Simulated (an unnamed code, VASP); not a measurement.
**Two plane-wave programs on MoSeS**

```
S Mo Se
1.0
     3.23657    0.00000    0.00000
    -1.61828    2.80295    0.00000
     0.00000    0.00000   25.16000
S Mo Se
1 1 1
Direct
  0.00000 0.00000 0.57063
  0.33333 0.66667 0.63079
  0.00000 0.00000 0.69778
```

Alike in both runs: task single point; functional PBEsol; k mesh 12 × 12 × 1; occupations gaussian, width 0.04 eV; no spin polarisation.

|  | VASP | unnamed code |
| --- | --- | --- |
| version | VASP 6.6.1 | unnamed code |
| potentials or method | VASP PAW PBE potentials, release 64 (S, Mo_sv, Se), cutoff 400 eV | scalar-relativistic, plane waves, PAW |
| valence electrons in the cell | 26 | 36 |

VASP gave:

```
gap on the k mesh at the Fermi level (eV) : 1.54
least direct gap on the mesh (eV)         : 1.59
rms of the force components (eV/Å)        : 0.021
```

Q: What did the unnamed code give for the same quantities?

A: gap on the k mesh at the Fermi level (eV): 1.53; least direct gap on the mesh (eV): 1.59; rms of the force components (eV/Å): 0.004.

VASP's potentials were made for PBE, not for PBEsol, and the unnamed code warns of the same on its side. Atom by atom the forces differ by 0.021 eV/Å (rms over components). VASP's potentials hold 26 valence electrons a cell and the unnamed code's 36, so a difference there can come from the potentials and not from the codes.

Run times:

- unnamed code: 15 s of wall time on 2 threads of an Arm Neoverse N1, started by `dft run input.yaml --threads 2 --pin off --max-ram 5120MiB --backend cpu --events-out ev --progress --plain --runs-dir out`.

Each time is that of a single run on a host shared with other jobs, which can slow it. A time includes anything else that the run computed. The unnamed code was a development build. These times show the scale of the cost.
